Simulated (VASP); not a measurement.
# SrAl3O2: relaxation of cell and atoms with PBE

Crystal: SrAl3O2.

```
CELL_PARAMETERS angstrom
5.20792 0.00000 0.00000
-2.60396 4.51019 0.00000
0.00000 0.00000 5.03948
ATOMIC_POSITIONS crystal
Sr 0.00000 0.00000 0.09446
Al 0.50000 0.00000 0.54477
Al 0.00000 0.50000 0.54477
Al 0.50000 0.50000 0.54477
O 0.33333 0.66667 0.77856
O 0.66667 0.33333 0.77856
```

The cell was generated, and may not be a known phase.

```
Program                : VASP 6.6.1
Task                   : relaxation of cell and atoms
Functional             : PBE
Potentials or basis    : VASP PAW PBE potentials, release 64 (Sr_sv, Al, O)
Cutoff                 : 600 eV
k mesh                 : 12 × 12 × 8
Occupations            : gaussian, width 0.1 eV
Spin                   : no spin polarisation
Dipole correction      : no
Further INCAR settings : ALGO = Normal; EDIFF = 1e-07; IBRION = 2; EDIFFG = -0.01; NSW = 100; ISIF = 3
```

| Item | Value |
| --- | --- |
| Relaxed volume | 19.73 Å³/atom |
| Relaxed cell | a = 5.211 Å, b = 5.211 Å, c = 5.036 Å, α = 90.00°, β = 90.00°, γ = 120.00° |
| Space group after relaxing (to 0.1 Å) | P6mm (No. 183) |
| Energy gained by relaxing | 0.0 meV/atom |
| Ionic steps | 4 |
| Pressure after relaxing | 0.0 GPa |
| Largest force after relaxing | 0.004 eV/Å |
| Band gap on the k mesh | zero (an odd number of electrons rules out a gap without spin polarisation) |

Forces on the atoms (eV/Å):
```
Sr   0.000  0.000 -0.004
Al   0.000  0.000  0.001
Al   0.000  0.000  0.001
Al   0.000  0.000  0.001
O    0.000  0.000  0.000
O    0.000  0.000  0.000
```

Final structure:
```
Sr Al O
1.0
     5.21066    0.00000    0.00000
    -2.60533    4.51256    0.00000
     0.00000    0.00000    5.03569
Sr Al O
1 3 2
Direct
  0.00000 0.00000 0.09446
  0.50000 0.00000 0.54466
  0.00000 0.50000 0.54466
  0.50000 0.50000 0.54466
  0.33333 0.66667 0.77872
  0.66667 0.33333 0.77872
```

Levels at points of the mesh, in eV from the Fermi level:
| k point | band 14 | band 15 | band 16 | band 17 | band 18 | band 19 |
| --- | --- | --- | --- | --- | --- | --- |
| (0.00, 0.00, 0.00) | -0.37 | 0.11 | 0.11 | 0.48 | 0.48 | 0.74 |
| (0.50, 0.00, 0.00) | -2.92 | -1.16 | -0.94 | 2.30 | 2.89 | 3.04 |
| (0.00, 0.00, 0.50) | -0.77 | -0.24 | -0.24 | -0.04 | -0.04 | 1.43 |
| (0.50, 0.00, 0.50) | -2.58 | -1.23 | -0.16 | 1.86 | 1.95 | 2.93 |

It took 5.7 min on 1 thread of Intel(R) Xeon(R) 6975P-C (Granite Rapids), with other jobs on the host, peak memory 0.46 GiB.
